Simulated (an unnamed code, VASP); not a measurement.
## K2Ti: VASP beside the unnamed code

```
K Ti
1.0
     0.00000    4.45779    4.45779
     4.45779    0.00000    4.45779
     4.45779    4.45779    0.00000
K Ti
4 2
Direct
  0.62500 0.62500 0.62500
  0.12500 0.62500 0.62500
  0.62500 0.62500 0.12500
  0.62500 0.12500 0.62500
  0.00000 0.00000 0.00000
  0.25000 0.25000 0.25000
```

Alike in both runs: task relaxation of cell and atoms; functional PBE; k mesh 4 × 4 × 4; occupations gaussian, width 0.1 eV; no spin polarisation.

|  | VASP | unnamed code |
| --- | --- | --- |
| version | VASP 6.6.1 | unnamed code |
| potentials or method | VASP PAW PBE potentials, release 64 (K_sv, Ti_sv) | scalar-relativistic, plane waves, PAW |
| plane-wave cutoff (eV) | 600 | 420 |
| valence electrons in the cell | 60 | 60 |

|  | VASP | unnamed code | unnamed code less VASP |
| --- | --- | --- | --- |
| gap on the k mesh at the Fermi level, each at its own relaxed structure (eV) | none | none | - |
| relaxed volume (Å³/atom) | 39.41 | 38.97 | -0.441 |
| relaxed length of the cell vector where the two differ most in proportion (Å) | 6.941 | 6.915 | -0.0260 |

A gap of «none» marks a metal or a gap that the smearing closes.

Noted on VASP's run: the volume moved by over 15 %.

Time and hardware:

- unnamed code: 29 s of wall time on 1 thread of an AMD EPYC 7R43 (Zen 3), started by `dft run input.yaml --threads 1 --pin off --max-ram 2560MiB --backend cpu --events-out ev --progress --plain --runs-dir out`.

Each run was timed once on a host shared with other jobs, which can slow it. The unnamed code's time covers its whole relaxation, of 5 steps. The unnamed code was a development build. These times show the scale of the cost.
